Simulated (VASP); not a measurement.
# CoSn (P6/mmm) in VASP: a series of runs

The runs below take CoSn through single point, with PBEsol.

Everything below comes from runs of VASP 6.6.1. Logs are shortened: lines on timing, memory, paths and dates and some standing lists are left out, and cuts for length are marked.

## Step 1: The cell of the first run

It takes space group P6/mmm (No. 191, hexagonal). The conventional cell has a = 5.219 Å, b = 5.219 Å, c = 4.167 Å, α = 90.00°, β = 90.00°, γ = 120.00°. Within 3.4 Å of Co (site symmetry mmm) lie 6 Sn at 2.57 to 2.61 Å and 4 Co at 2.61 Å. Sn (site symmetry -6m2) has 6 Co at 2.57 Å and 3 Sn at 3.01 Å within 3.4 Å. Sn (site symmetry 6/mmm) has 6 Co at 2.61 Å within 3.4 Å.

## Step 2: Single point, PBEsol

INCAR reads:

```
SYSTEM = CoSn
PREC = Accurate ; ENCUT = 600
EDIFF = 1E-6 ; ISMEAR = 0
SIGMA = 0.1 ; LREAL = .False.
LASPH = .True. ; NELM = 120
ALGO = Normal ; ISIF = 2
LWAVE = .False. ; LCHARG = .True.
GGA = PS ; LELF = .True.
LVHAR = .True. ; NBANDS = 44
GGA_COMPAT = .False.
```

KPOINTS reads:

```
regular mesh
0
Gamma
  9 9 8
  0 0 0
```

POSCAR reads:

```
CoSn
1.0
    5.2192140074     -0.0000000029      0.0000000000
   -2.6096070012      4.5199719196      0.0000000000
    0.0000000000      0.0000000000      4.1673509335
Co Sn
3 3
Direct
    0.0000000000      0.5000000000      0.0000000000
    0.5000000000      0.5000000000      0.0000000000
    0.5000000000      0.0000000000      0.0000000000
    0.6666666667      0.3333333333      0.5000000000
    0.3333333333      0.6666666667      0.5000000000
    0.0000000000      0.0000000000      0.0000000000
```

Potentials or basis: VASP PAW PBE potentials, release 64 (Co, Sn_d).

Launch:

```console
$ cat potpaw_PBE.64/Co/POTCAR potpaw_PBE.64/Sn_d/POTCAR > POTCAR
$ mpirun -np 1 vasp_std > vasp.out
```

OUTCAR:

```text
SYSTEM = CoSn
   PREC = Accurate
   ENCUT = 600
   EDIFF = 1E-6
   ISMEAR = 0
   LREAL = .False.
   LASPH = .True.
   NELM = 120
   ISIF = 2
   GGA = PS

 ion  position               nearest neighbor table
   1  0.000  0.500  0.000-   4 2.57   5 2.57   4 2.57   5 2.57   3 2.61   3 2.61   6 2.61   6 2.61
                             2 2.61   2 2.61
   2  0.500  0.500  0.000-   4 2.57   5 2.57   4 2.57   5 2.57   6 2.61   6 2.61   3 2.61   3 2.61
                             1 2.61   1 2.61
   3  0.500  0.000  0.000-   4 2.57   5 2.57   4 2.57   5 2.57   1 2.61   1 2.61   2 2.61   2 2.61
                             6 2.61   6 2.61
   4  0.667  0.333  0.500-   3 2.57   3 2.57   1 2.57   1 2.57   2 2.57   2 2.57   5 3.01   5 3.01
                             5 3.01   6 3.66   6 3.66   6 3.66   6 3.66   6 3.66   6 3.66
   5  0.333  0.667  0.500-   3 2.57   3 2.57   1 2.57   1 2.57   2 2.57   2 2.57   4 3.01   4 3.01
                             4 3.01   6 3.66   6 3.66   6 3.66   6 3.66   6 3.66   6 3.66
   6  0.000  0.000  0.000-   2 2.61   2 2.61   1 2.61   1 2.61   3 2.61   3 2.61   5 3.66   4 3.66
                             5 3.66   4 3.66   4 3.66   4 3.66   5 3.66   5 3.66   4 3.66   5 3.66

  LATTYP: Found a hexagonal cell.
 ALAT       =     5.2192140074
 C/A-ratio  =     0.7984633180

  Lattice vectors:

 A1 = (   5.2192140074,  -0.0000000029,   0.0000000000)
 A2 = (  -2.6096070012,   4.5199719196,   0.0000000000)
 A3 = (   0.0000000000,   0.0000000000,   4.1673509335)

Analysis of symmetry for initial positions (statically):
=====================================================================
 Subroutine PRICEL returns:
 Original cell was already a primitive cell.

 Routine SETGRP: Setting up the symmetry group for a
 hexagonal supercell.

 Subroutine GETGRP returns: Found 24 space group operations
 (whereof 24 operations were pure point group operations)
 out of a pool of 24 trial point group operations.

The static configuration has the point symmetry D_6h.

Analysis of symmetry for dynamics (positions and initial velocities):
=====================================================================
 Subroutine PRICEL returns:
 Original cell was already a primitive cell.

 Routine SETGRP: Setting up the symmetry group for a
 hexagonal supercell.

 Subroutine GETGRP returns: Found 24 space group operations
 (whereof 24 operations were pure point group operations)
 out of a pool of 24 trial point group operations.

The dynamic configuration has the point symmetry D_6h.

 Subroutine INISYM returns: Found 24 space group operations
 (whereof 24 operations are pure point group operations),
 and found     1 'primitive' translations

[... 101 lines left out ...]
   NELM   =    120;   NELMIN=  2; NELMDL= -5     # of ELM steps
   EDIFF  = 0.1E-05   stopping-criterion for ELM
   LREAL  =      F    real-space projection
[... 7 lines left out ...]
   TEBEG  =    0.0;   TEEND  =   0.0 temperature during run
   PSTRESS=    0.0 pullay stress
   NELECT =      69.0000    total number of electrons
   NUPDOWN=      -1.0000    fix difference up-down
   EMIN   =  10.00;   EMAX   =-10.00  energy-range for DOS
   EFERMI =   0.00;   METHOD = LEGACY
   ISMEAR =     0;   SIGMA  =   0.10  broadening in eV -4-tet -1-fermi 0-gaus
   EFERMI_NEDOS =   21; number of points for ismear=-14 and -15
   IALGO  =     38    algorithm
   IMIX   =      4    mixing-type and parameters
     AMIX     =   0.40;   BMIX     =  1.00
     AMIX_MAG =   1.60;   BMIX_MAG =  1.00
  volume/ion in A,a.u.               =      16.39       110.57
  Fermi-wavevector in a.u.,A,eV,Ry     =   1.454870  2.749306 28.798731  2.116647
  Thomas-Fermi vector in A             =   2.571971
   LORBIT       =      0    0 simple, 1 ext, 2 COOP (PROOUT), +10 PAW based schemes
   GGA     = PS    functional components
   LHFCALC =     F    Hartree Fock is set to
   AEXX    =    0.0000 exact exchange contribution
   IVDW    =     0    specifies the selected vdW correction
   LEPSILON=     F    determine dielectric tensor
   LRPA    =     F    only Hartree local field effects (RPA)
 non-spin polarized calculation
 Gauss-broadening in eV      SIGMA  =   0.10
  energy-cutoff  :      600.00
  volume of cell :       98.31
 maximum number of plane-waves:      3317
 NGX is ok and might be reduce to    42
   NGX = 21   NGY = 21   NGZ = 17

 number of electron      69.0000011 magnetization

 Free energy of the ion-electron system (eV)
  ---------------------------------------------------
  ext. energy  EPLUGINS =         0.00000000
  ---------------------------------------------------
  free energy    TOTEN  =       -36.98191874 eV

  energy without entropy =      -36.96960289  energy(sigma->0) =      -36.97576081

 E-fermi :  10.1830     XC(G=0): -12.0977

 val. band max:       10.1744342977   @ k =   0.3333  -0.0000   0.1250
 cond. band min:      10.2425687433   @ k =   0.0000   0.0000   0.3750
 fundamental gap:      0.0681344456
 Fermi energy:        10.1830050420

 k-point     1 :       0.0000    0.0000    0.0000
  band No.  band energies     occupation
      1     -11.1957      2.00000
      2     -11.0806      2.00000
      3     -11.0806      2.00000
      4     -11.0803      2.00000
      5     -11.0803      2.00000
      6     -10.9934      2.00000
[... 1117 lines left out ...]
     43      16.9146      0.00000
     44      17.0933      0.00000

 [... further k-points ...]

------------------------ aborting loop because EDIFF is reached ----------------------------------------

  FORCE on cell =-STRESS in cart. coord.  units (eV):
  Direction    XX          YY          ZZ          XY          YZ          ZX
  --------------------------------------------------------------------------------------
  -------------------------------------------------------------------------------------
  Total        0.0366113      0.0366113     -0.0007091     -0.0000000      0.0000000     -0.0000000
  in kB        0.5966574      0.5966574     -0.0115556     -0.0000000      0.0000000     -0.0000000
  external PRESSURE =       0.3939197 kB  Pullay stress =       0.0000000 kB

 VOLUME and BASIS-vectors are now :
 -----------------------------------------------------------------------------
  energy-cutoff  :      600.00
  volume of cell :       98.31
      direct lattice vectors                 reciprocal lattice vectors
     5.219214007 -0.000000003  0.000000000     0.191599731  0.110620156  0.000000000
    -2.609607001  4.519971920  0.000000000     0.000000000  0.221240313  0.000000000
     0.000000000  0.000000000  4.167350933     0.000000000  0.000000000  0.239960593

 POSITION                                       TOTAL-FORCE (eV/Angst)
 -----------------------------------------------------------------------------------
     -1.30480      2.25999      0.00000         0.000000     -0.000000      0.000000
      1.30480      2.25999      0.00000         0.000000     -0.000000      0.000000
      2.60961     -0.00000      0.00000         0.000000     -0.000000      0.000000
      2.60961      1.50666      2.08368        -0.000000      0.000000      0.000000
      0.00000      3.01331      2.08368         0.000000     -0.000000      0.000000
      0.00000      0.00000      0.00000         0.000000     -0.000000      0.000000
 -----------------------------------------------------------------------------------
    total drift:                                0.000000      0.000000     -0.000000

  FREE ENERGIE OF THE ION-ELECTRON SYSTEM (eV)
  ---------------------------------------------------
  free  energy   TOTEN  =       -36.9819187363 eV

  energy  without entropy=      -36.9696028885  energy(sigma->0) =      -36.97576081
```

Wall time 8.3 min (1 thread of Oxide Virtual Turin-like, shared host); peak memory 0.37 GiB.

What came out:

* Free energy: -36.9819 eV
* Pressure: 0.0 GPa
* Band gap on the k mesh: zero (an odd number of electrons rules out a gap without spin polarisation)

Levels at points of the mesh, in eV from the Fermi level:
| k point | band 31 | band 32 | band 33 | band 34 | band 35 | band 36 | band 37 | band 38 |
| --- | --- | --- | --- | --- | --- | --- | --- | --- |
| (0.00, 0.00, 0.00) | -0.43 | -0.43 | -0.40 | -0.40 | 0.54 | 0.70 | 1.44 | 1.44 |
| (0.00, 0.00, 0.50) | -0.96 | -0.50 | -0.49 | -0.49 | -0.38 | -0.38 | -0.17 | 0.54 |

Caveat: the PAW data sets were made with another functional, which shifts forces and pressure a little; spin-orbit coupling is left out, which moves the levels of the heavy elements; the run has no spin polarisation.

## Step 3: Single point, PBEsol, collinear spin, ferromagnetic start

This run uses another cell than the first one, of 16.63 Å³/atom.

INCAR reads:

```
ALGO = Normal
EDIFF = 1E-6
ENCUT = 600
GGA = PS
GGA_COMPAT = F
ISIF = 2
ISMEAR = 0
ISPIN = 2
LASPH = T
LCHARG = F
LMAXMIX = 4
LORBIT = 11
LREAL = F
LWAVE = F
MAGMOM = 2 2 2 0 0 0
NBANDS = 48
NELM = 200
PREC = Accurate
SIGMA = 0.1
```

KPOINTS reads:

```
k-points
0
Gamma
  6 6 4
```

POSCAR reads:

```
CoSn
1.0
    5.2460399300      0.0000000000      0.0000000000
   -2.6230199600      4.5432038500      0.0000000000
    0.0000000000      0.0000000000      4.1875903000
Co Sn
3 3
Direct
    0.0000000000      0.5000000000      0.0000000000
    0.5000000000      0.5000000000      0.0000000000
    0.5000000000      0.0000000000      0.0000000000
    0.6666666700      0.3333333300      0.5000000000
    0.3333333300      0.6666666700      0.5000000000
    0.0000000000      0.0000000000      0.0000000000
```

Potentials or basis: VASP PAW PBE potentials, release 64 (Co, Sn_d).

Launch:

```console
$ cat potpaw_PBE.64/Co/POTCAR potpaw_PBE.64/Sn_d/POTCAR > POTCAR
$ mpirun -np 1 vasp_std > vasp.out
```

Run time: 4.9 min. Hardware: 1 thread of Oxide Virtual Turin-like, shared host; peak memory 0.36 GiB.

The run converged. Its results:

```yaml
Free_energy: -36.9569 eV
Pressure: -2.0 GPa
Net_moment: 0.00 μB per cell
Valence_electrons_inside_the_program's_atomic_spheres: Co 8.36; Sn 12.47, 12.33 (each value once)
```

Stress tensor (GPa, compression positive):
```
-1.82  0.00  0.00
 0.00 -1.82  0.00
 0.00  0.00 -2.45
```

Levels at points of the mesh, in eV from the Fermi level:
Spin up:
```tsv
k point	band 32	band 33	band 34	band 35	band 36	band 37
(0.00, 0.00, 0.00)	-0.55	-0.53	-0.53	0.39	0.53	1.26
(0.50, 0.00, 0.00)	-0.54	-0.54	0.61	0.91	1.59	1.73
(0.00, 0.00, 0.50)	-0.64	-0.62	-0.62	-0.51	-0.51	-0.26
(0.50, 0.00, 0.50)	-0.83	-0.62	-0.57	-0.52	-0.24	0.32
```
Spin down:
```csv
k point,band 32,band 33,band 34,band 35,band 36,band 37
"(0.00, 0.00, 0.00)",-0.55,-0.53,-0.53,0.39,0.53,1.26
"(0.50, 0.00, 0.00)",-0.54,-0.54,0.61,0.91,1.59,1.73
"(0.00, 0.00, 0.50)",-0.64,-0.62,-0.62,-0.51,-0.51,-0.26
"(0.50, 0.00, 0.50)",-0.83,-0.62,-0.57,-0.52,-0.24,0.32
```

Caveat: the k points lie up to 0.38 Å⁻¹ apart; the moments typed at the start vanished in this run; the PAW data sets were made with another functional, which shifts forces and pressure a little; spin-orbit coupling is left out, which moves the levels of the heavy elements.

The gap in the log of VASP goes by the Fermi energy; the results here count the filled bands.